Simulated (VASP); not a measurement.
Set up this calculation in VASP 6.6.1, as the native input.

```
Task                   : single point
Functional             : LDA
Potentials or basis    : VASP PAW LDA potentials, release 64 (Mg, O)
Cutoff                 : 520 eV
k mesh                 : 9 × 9 × 1
Occupations            : gaussian, width 0.02 eV
Spin                   : no spin polarisation
Dipole correction      : yes
Further INCAR settings : ALGO = Normal; EDIFF = 1e-06; NBANDS = 11; NELMDL = -8
```

The structure of MgO lies in POSCAR:

```
MgO
1.0
    3.3330000000      0.0000000000      0.0000000000
   -1.6665000000      2.8864626708      0.0000000000
    0.0000000000      0.0000000000     28.0000000000
Mg O
1 1
Direct
    0.3333333333      0.6666666667      0.5101964286
    0.6666666667      0.3333333333      0.4898035714
```

These files were run (other wordings do the same):

INCAR

```
PREC = Accurate
ENCUT = 520
EDIFF = 1E-6
ISMEAR = 0
SIGMA = 0.02
LREAL = F
LASPH = T
NELM = 120
ALGO = Normal
ISIF = 2
LWAVE = F
LCHARG = F
LDIPOL = T
IDIPOL = 3
DIPOL = 0.5 0.5 0.500
GGA = CA
NBANDS = 11
GGA_COMPAT = F
NELMDL = -8
```

KPOINTS

```
regular mesh
0
Gamma
  9 9 1
```

Potentials or basis: VASP PAW LDA potentials, release 64 (Mg, O).

Run with:

```bash
$ cat potpaw_LDA.64/Mg/POTCAR potpaw_LDA.64/O/POTCAR > POTCAR
$ mpirun -np 1 vasp_std > vasp.out
```

It gave:

```
Largest force          : 3.063 eV/Å
Band gap on the k mesh : 1.72 eV, direct
```

Run time: 78 s on 1 thread of AMD EPYC 7R43 64-Core Processor (Zen 3), on a shared host, peak memory 0.29 GiB.
